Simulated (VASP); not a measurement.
# H2Os (P1) in VASP: a series of runs

Runs on H2Os. Level: PBE. Tasks: single point, relaxation of cell and atoms.

Everything below comes from runs of VASP 6.6.1. Logs are shortened: lines on timing, memory, paths and dates and some standing lists are left out, and cuts for length are marked.

### Step 1. The cell of the first run

The typed cell holds 6 atoms: a = 2.571 Å, b = 2.643 Å, c = 9.401 Å, α = 96.33°, β = 91.87°, γ = 91.89°.

### Step 2. Single point, PBE

INCAR reads:

```
SYSTEM = H2Os
PREC     = Accurate       ! precision mode
ENCUT    = 520            ! plane-wave cutoff, eV
EDIFF    = 1E-6           ! SCF threshold, eV
ISMEAR   = 0              ! smearing method
SIGMA    = 0.1            ! smearing width, eV
LREAL    = .False.        ! projectors in reciprocal space
LASPH    = .True.         ! aspherical terms in the spheres
NELM     = 100            ! most SCF steps
ALGO     = Normal         ! electronic algorithm
ISIF     = 2              ! what is computed and relaxed
LWAVE    = .False.        ! write WAVECAR
LCHARG   = .False.        ! write CHGCAR
GGA      = PE             ! functional
NBANDS   = 19             ! bands
```

KPOINTS reads:

```
regular mesh
0
Gamma
  6 6 2
  0 0 0
```

POSCAR reads:

```
H2Os
1.0
    2.5707936540     -0.0303736167     -0.0017966362
   -0.0557845103      2.6421684977      0.0027817172
   -0.3119825083     -1.0539236021      9.3370033228
H Os
4 2
Direct
    0.5918704518      0.7735590461      0.8910495167
    0.5431799128      0.4677013692      0.3786964175
    0.0751218694      0.0602909641      0.6079741694
    0.6280905626      0.8799262815      0.1595545839
    0.0529519646      0.9918704521      0.4375944971
    0.1087852386      0.8266518872      0.0251308157
```

Potentials or basis: VASP PAW PBE potentials, release 64 (H, Os).

Launch:

```bash
$ cat potpaw_PBE.64/H/POTCAR potpaw_PBE.64/Os/POTCAR > POTCAR
$ mpirun -np 1 vasp_std > vasp.out
```

OUTCAR:

```text
SYSTEM = H2Os
   PREC = Accurate
   ENCUT = 520
   EDIFF = 1E-6
   ISMEAR = 0
   LREAL = .False.
   LASPH = .True.
   NELM = 100
   ISIF = 2
   GGA = PE

 ion  position               nearest neighbor table
   1  0.592  0.774  0.891-   6 1.79   6 1.80
   2  0.543  0.468  0.379-   5 1.89   5 1.90   5 1.95   5 1.95
   3  0.075  0.060  0.608-   5 1.59
   4  0.628  0.880  0.160-   6 1.79   6 1.80
   5  0.053  0.992  0.438-   3 1.59   2 1.89   2 1.90   2 1.95   2 1.95
   6  0.109  0.827  0.025-   1 1.79   4 1.79   1 1.80   4 1.80

  LATTYP: Found a triclinic cell.
 ALAT       =     3.6258439657
 B/A-ratio  =     0.7090690416
 C/A-ratio  =     2.7697359807
 COS(alpha) =     0.0218107328
 COS(beta)  =     0.2825522921
 COS(gamma) =     0.6850753828

  Lattice vectors:

 A1 = (   2.5150091437,   2.6117948810,   0.0009850810)
 A2 = (   2.5707936540,  -0.0303736167,  -0.0017966362)
 A3 = (   0.2561979980,   3.6960920998,  -9.3342216056)

Analysis of symmetry for initial positions (statically):
=====================================================================
 Subroutine PRICEL returns:
 Original cell was already a primitive cell.

 Routine SETGRP: Setting up the symmetry group for a
 triclinic supercell.

 Subroutine GETGRP returns: Found  1 space group operations
 (whereof  1 operations were pure point group operations)
 out of a pool of  2 trial point group operations.

The static configuration has the point symmetry C_1 .

Analysis of symmetry for dynamics (positions and initial velocities):
=====================================================================
 Subroutine PRICEL returns:
 Original cell was already a primitive cell.

 Routine SETGRP: Setting up the symmetry group for a
 triclinic supercell.

 Subroutine GETGRP returns: Found  1 space group operations
 (whereof  1 operations were pure point group operations)
 out of a pool of  2 trial point group operations.

The dynamic configuration has the point symmetry C_1 .

 Subroutine INISYM returns: Found  1 space group operations
 (whereof  1 operations are pure point group operations),
 and found     1 'primitive' translations

----------------------------------------------------------------------------------------

                                     Primitive cell

  volume of cell :      63.4115

  direct lattice vectors                    reciprocal lattice vectors
     2.570793654 -0.030373617 -0.001796636     0.389091552  0.008200288  0.013926549
    -0.055784510  2.642168498  0.002781717     0.004502215  0.378526912  0.042877039
    -0.311982508 -1.053923602  9.337003323     0.000073528 -0.000111194  0.107090649

  length of vectors
     2.570973706  2.642758790  9.401474304     0.389427053  0.380974190  0.107090732

  position of ions in fractional coordinates (direct lattice)
     0.591870452  0.773559046  0.891049517
     0.543179913  0.467701369  0.378696418
     0.075121869  0.060290964  0.607974169
     0.628090563  0.879926281  0.159554584
     0.052951965  0.991870452  0.437594497
     0.108785239  0.826651887  0.025130816

  ion indices of the primitive-cell ions
   primitive index   ion index
                 1           1
                 2           2
                 3           3
                 4           4
                 5           5
                 6           6

----------------------------------------------------------------------------------------

 KPOINTS: regular mesh

Automatic generation of k-mesh.
 Grid dimensions read from file:
 generate k-points for:    6    6    2

 Generating k-lattice:

  Cartesian coordinates                     Fractional coordinates (reciprocal lattice)
     0.064848592  0.001366715  0.002321092     0.166666667  0.000000000  0.000000000
     0.000750369  0.063087819  0.007146173    -0.000000000  0.166666667  0.000000000
     0.000036764 -0.000055597  0.053545325     0.000000000  0.000000000  0.500000000

  Length of vectors
     0.064904509  0.063495698  0.053545366

  Shift w.r.t. Gamma in fractional coordinates (k-lattice)
     0.000000000  0.000000000  0.000000000

 Subroutine IBZKPT returns following result:
 ===========================================

 Found     40 irreducible k-points:

 Following reciprocal coordinates:
            Coordinates               Weight
  0.000000  0.000000  0.000000      1.000000
  0.166667 -0.000000  0.000000      2.000000
  0.333333 -0.000000  0.000000      2.000000
  0.500000 -0.000000  0.000000      1.000000
  0.000000  0.166667  0.000000      2.000000
  0.166667  0.166667  0.000000      2.000000
[... 16 lines left out ...]
  0.333333 -0.000000  0.500000      2.000000
  0.500000 -0.000000  0.500000      1.000000
 [... further k-points ...]
   k-points           NKPTS =     40   k-points in BZ     NKDIM =     40   number of bands    NBANDS=     19
   number of dos      NEDOS =    301   number of ions     NIONS =      6
   total plane-waves  NPLWV =  28000
   dimension x,y,z NGX =    20 NGY =   20 NGZ =   70
   dimension x,y,z NGXF=    40 NGYF=   40 NGZF=  140
   ions per type =               4   2
   NGX,Y,Z   is equivalent  to a cutoff of  12.93, 12.58, 12.38 a.u.
   NGXF,Y,Z  is equivalent  to a cutoff of  25.87, 25.16, 24.76 a.u.
 SYSTEM =  H2Os
   PREC   = accura    normal or accurate (medium, high low for compatibility)
   ISTART =      0    job   : 0-new  1-cont  2-samecut
   ICHARG =      2    charge: 1-file 2-atom 10-const
   ISPIN  =      1    spin polarized calculation?
   LNONCOLLINEAR =      F non collinear calculations
   LSORBIT =      F    spin-orbit coupling
   LASPH  =      T    aspherical Exc in radial PAW
   ENCUT  =  520.0 eV  38.22 Ry    6.18 a.u.   4.78  4.91 17.48*2*pi/ulx,y,z
   NELM   =    100;   NELMIN=  2; NELMDL= -5     # of ELM steps
   EDIFF  = 0.1E-05   stopping-criterion for ELM
   LREAL  =      F    real-space projection
   EDIFFG = 0.1E-04   stopping-criterion for IOM
   NSW    =      0    number of steps for IOM
   IBRION =     -1    ionic relax: 0-MD 1-quasi-New 2-CG
   NFREE  =      0    steps in history (QN), initial steepest desc. (CG)
   ISIF   =      2    stress and relaxation
   ISYM   =      2    0-nonsym 1-usesym 2-fastsym
   POTIM  = 0.5000    time-step for ionic-motion
   TEBEG  =    0.0;   TEEND  =   0.0 temperature during run
   PSTRESS=    0.0 pullay stress
   NELECT =      20.0000    total number of electrons
   NUPDOWN=      -1.0000    fix difference up-down
   EMIN   =  10.00;   EMAX   =-10.00  energy-range for DOS
   EFERMI =   0.00;   METHOD = LEGACY
   ISMEAR =     0;   SIGMA  =   0.10  broadening in eV -4-tet -1-fermi 0-gaus
   EFERMI_NEDOS =   21; number of points for ismear=-14 and -15
   IALGO  =     38    algorithm
   IMIX   =      4    mixing-type and parameters
     AMIX     =   0.40;   BMIX     =  1.00
     AMIX_MAG =   1.60;   BMIX_MAG =  1.00
  volume/ion in A,a.u.               =      10.57        71.32
  Fermi-wavevector in a.u.,A,eV,Ry     =   1.114369  2.105851 16.895953  1.241817
  Thomas-Fermi vector in A             =   2.250963
   LORBIT       =      0    0 simple, 1 ext, 2 COOP (PROOUT), +10 PAW based schemes
   GGA     = PE    functional components
   LHFCALC =     F    Hartree Fock is set to
   AEXX    =    0.0000 exact exchange contribution
   IVDW    =     0    specifies the selected vdW correction
   LEPSILON=     F    determine dielectric tensor
   LRPA    =     F    only Hartree local field effects (RPA)
 non-spin polarized calculation
 Gauss-broadening in eV      SIGMA  =   0.10
  energy-cutoff  :      520.00
  volume of cell :       63.41
 maximum number of plane-waves:      1723
   NGX =  9   NGY =  9   NGZ = 35

 number of electron      20.0000000 magnetization

 Free energy of the ion-electron system (eV)
  ---------------------------------------------------
  ext. energy  EPLUGINS =         0.00000000
  ---------------------------------------------------
  free energy    TOTEN  =       -31.95268657 eV

  energy without entropy =      -31.94533173  energy(sigma->0) =      -31.94900915

 E-fermi :   2.3874     XC(G=0):  -9.9594

 val. band max:        2.2458058004   @ k =   0.0000   0.3333   0.5000
 cond. band min:       2.4260327638   @ k =  -0.3333   0.3333   0.0000
 fundamental gap:      0.1802269634
 Fermi energy:         2.3874268271

 k-point     1 :       0.0000    0.0000    0.0000
  band No.  band energies     occupation
      1      -8.2026      2.00000
      2      -6.9234      2.00000
      3      -3.4175      2.00000
      4      -3.1013      2.00000
      5      -2.7855      2.00000
      6      -2.4679      2.00000
[... 11 lines left out ...]
     18      15.1957      0.00000
     19      15.5254      0.00000

 k-point     2 :       0.1667   -0.0000    0.0000
  band No.  band energies     occupation
      1      -7.3551      2.00000
      2      -5.8666      2.00000
      3      -3.1493      2.00000
      4      -3.0682      2.00000
      5      -2.7807      2.00000
      6      -2.0700      2.00000
[... 11 lines left out ...]
     18      14.0997      0.00000
     19      14.6257      0.00000

 k-point     3 :       0.3333   -0.0000    0.0000
  band No.  band energies     occupation
      1      -5.4853      2.00000
      2      -4.3611      2.00000
      3      -3.4960      2.00000
      4      -2.4882      2.00000
      5      -2.1530      2.00000
      6      -1.6510      2.00000
[... 11 lines left out ...]
     18      11.7617      0.00000
     19      12.8365      0.00000

 k-point     4 :       0.5000   -0.0000    0.0000
  band No.  band energies     occupation
      1      -5.1879      2.00000
      2      -3.8224      2.00000
      3      -2.6410      2.00000
      4      -2.1412      2.00000
      5      -1.8660      2.00000
      6      -1.1416      2.00000
[... 407 lines left out ...]
     18      13.9123      0.00000
     19      14.7092      0.00000

 k-point    23 :       0.3333   -0.0000    0.5000
  band No.  band energies     occupation
      1      -5.4878      2.00000
      2      -4.3440      2.00000
      3      -3.5014      2.00000
      4      -2.5037      2.00000
      5      -2.1436      2.00000
      6      -1.6751      2.00000
[... 11 lines left out ...]
     18      12.1542      0.00000
     19      12.8010      0.00000

 k-point    24 :       0.5000   -0.0000    0.5000
  band No.  band energies     occupation
      1      -5.1850      2.00000
      2      -3.8296      2.00000
      3      -2.6372      2.00000
      4      -2.1354      2.00000
      5      -1.8691      2.00000
      6      -1.1256      2.00000
[... 11 lines left out ...]
     18      10.4393      0.00000
     19      11.4323      0.00000

 [... further k-points ...]
[... 5 lines left out ...]
  --------------------------------------------------------------------------------------
  -------------------------------------------------------------------------------------
  Total        0.1347660      0.0708526      0.1261234     -0.0777593     -0.0059819     -0.0083509
  in kB        3.4050463      1.7901881      3.1866799     -1.9646938     -0.1511410     -0.2109979
  external PRESSURE =       2.7939714 kB  Pullay stress =       0.0000000 kB

 VOLUME and BASIS-vectors are now :
 -----------------------------------------------------------------------------
  energy-cutoff  :      520.00
  volume of cell :       63.41
      direct lattice vectors                 reciprocal lattice vectors
     2.570793654 -0.030373617 -0.001796636     0.389091552  0.008200288  0.013926549
    -0.055784510  2.642168498  0.002781717     0.004502215  0.378526912  0.042877039
    -0.311982508 -1.053923602  9.337003323     0.000073528 -0.000111194  0.107090649

 POSITION                                       TOTAL-FORCE (eV/Angst)
 -----------------------------------------------------------------------------------
      1.20043      1.08680      8.32082        -0.001460     -0.000968     -0.036960
      1.25217      0.82013      3.53621         0.012687      0.011162     -0.024934
      0.00008     -0.48374      5.67669        -0.004039     -0.001285      0.065288
      1.51583      2.13768      1.49108        -0.001272      0.000287      0.040297
     -0.05572      2.15789      4.08849        -0.007582     -0.009354     -0.044767
      0.22571      2.15436      0.23675         0.001667      0.000158      0.001077
 -----------------------------------------------------------------------------------
    total drift:                                0.000214      0.000043      0.000324

  FREE ENERGIE OF THE ION-ELECTRON SYSTEM (eV)
  ---------------------------------------------------
  free  energy   TOTEN  =       -31.9526865652 eV

  energy  without entropy=      -31.9453317257  energy(sigma->0) =      -31.94900915
```

Wall time 24 s (1 thread of Intel Xeon 6975P-C (Granite Rapids), shared host); peak memory 0.19 GiB.

Results:

```yaml
Free_energy: -31.9527 eV
Pressure: 0.3 GPa
Largest_force: 0.065 eV/Å
Band_gap_on_the_k_mesh: zero (bands 10 and 11 overlap by 4.57 eV)
```

Forces on the atoms (eV/Å):
```
H   -0.001 -0.001 -0.037
H    0.013  0.011 -0.025
H   -0.004 -0.001  0.065
H   -0.001  0.000  0.040
Os  -0.008 -0.009 -0.045
Os   0.002  0.000  0.001
```

Caveat: the k points lie up to 0.41 Å⁻¹ apart, too coarse for converged energies and pressures of a metal; spin-orbit coupling is left out, which moves the levels of the heavy elements.

### Step 3. Relaxation of cell and atoms, PBE

INCAR reads:

```
PREC = Accurate
ENCUT = 600
EDIFF = 1E-6
ISMEAR = 0
SIGMA = 0.1
LREAL = False
LASPH = True
NELM = 100
ALGO = Normal
ISIF = 3
LWAVE = False
LCHARG = False
GGA = PE
IBRION = 2
NSW = 90
EDIFFG = -0.04
```

KPOINTS reads:

```
Automatic mesh
0
Gamma
  6 6 2
```

POSCAR reads:

```
H2Os
1.0
    2.5840269312      0.0000000000      0.0000000000
   -0.0251129472      2.6203159247      0.0000000000
   -0.3195558887     -1.0588448015      9.3618833510
H Os
4 2
Direct
    0.5963392076      0.7795761881      0.8912318301
    0.5338667450      0.4553872865      0.3783760311
    0.0819287500      0.0499760281      0.6098570877
    0.6281419816      0.8946608138      0.1587553606
    0.0490256785      0.9869361936      0.4379652896
    0.1106976372      0.8334634901      0.0238144011
```

Potentials or basis: VASP PAW PBE potentials, release 64 (H, Os).

Launch:

```bash
$ cat potpaw_PBE.64/H/POTCAR potpaw_PBE.64/Os/POTCAR > POTCAR
$ mpirun -np 1 vasp_std > vasp.out
```

Wall time 77 s (1 thread of Intel Xeon 6975P-C (Granite Rapids), shared host); peak memory 0.22 GiB.

It converged, with:

* Free energy: -31.9521 eV
* Relaxed volume: 10.60 Å³/atom
* Relaxed cell: a = 2.571 Å, b = 2.646 Å, c = 9.419 Å, α = 96.50°, β = 91.88°, γ = 91.00°
* Space group after relaxing (to 0.1 Å): P1 (No. 1)
* Energy gained by relaxing: 2.0 meV/atom
* Ionic steps: 6
* Pressure after relaxing: -0.1 GPa
* Largest force after relaxing: 0.036 eV/Å
* Band gap on the k mesh: zero (bands 10 and 11 overlap by 4.55 eV)

Forces in eV/Å, atoms in the order of the input:
```
H   -0.009  0.002 -0.012
H    0.019  0.019  0.012
H   -0.023  0.003 -0.027
H    0.006 -0.018  0.025
Os   0.005 -0.011  0.008
Os   0.001  0.006 -0.006
```

Stress tensor (GPa, compression positive):
```
 0.14 -0.51 -0.05
-0.51 -0.36  0.02
-0.05  0.02 -0.15
```

Step by step:
```tsv
step	energy change (eV)	largest force (eV/Å)	pressure (GPa)	volume (Å³)
1	0.0000	0.3145	0.07	63.39
2	-0.0060	0.4057	0.61	63.43
3	-0.0084	0.1618	0.40	63.41
4	-0.0107	0.0702	-0.19	63.64
5	-0.0107	0.0695	-0.16	63.63
6	-0.0119	0.0360	-0.12	63.61
```

Final structure:
```xyz
6
Lattice="2.5705 -0.0102 0.0001 -0.0355 2.6461 -0.0002 -0.3134 -1.0689 9.3525" Properties=species:S:1:pos:R:3 pbc="T T T"
H     1.2228    1.1038    8.3274
H     1.2432    0.8038    3.5381
H     0.0145   -0.5185    5.6974
H     1.5358    2.1876    1.4865
Os   -0.0484    2.1338    4.1015
Os    0.2479    2.1814    0.2295
```

Levels at points of the mesh, in eV from the Fermi level:
```tsv
k point	band 8	band 9	band 10	band 11	band 12	band 13
(0.00, 0.00, 0.00)	-0.43	0.40	0.42	0.61	0.80	2.12
(0.50, 0.00, 0.00)	-1.35	-1.15	-1.07	1.02	1.21	2.31
(0.00, 0.50, 0.00)	-2.18	-0.71	-0.34	0.61	0.80	1.24
(0.50, 0.50, 0.00)	-1.35	-0.18	4.21	4.43	4.73	5.14
(0.00, 0.00, 0.50)	-0.58	0.40	0.42	0.61	0.80	2.12
(0.50, 0.00, 0.50)	-1.35	-1.24	-1.07	1.02	1.21	2.71
(0.00, 0.50, 0.50)	-2.12	-0.71	-0.34	0.62	0.80	1.24
(0.50, 0.50, 0.50)	-1.35	-0.19	4.21	4.43	4.78	5.14
```

Caveat: the k points lie up to 0.41 Å⁻¹ apart in the final cell, too coarse for converged energies and pressures of a metal; spin-orbit coupling is left out, which moves the levels of the heavy elements.

(Continued in part 2 of 2.)
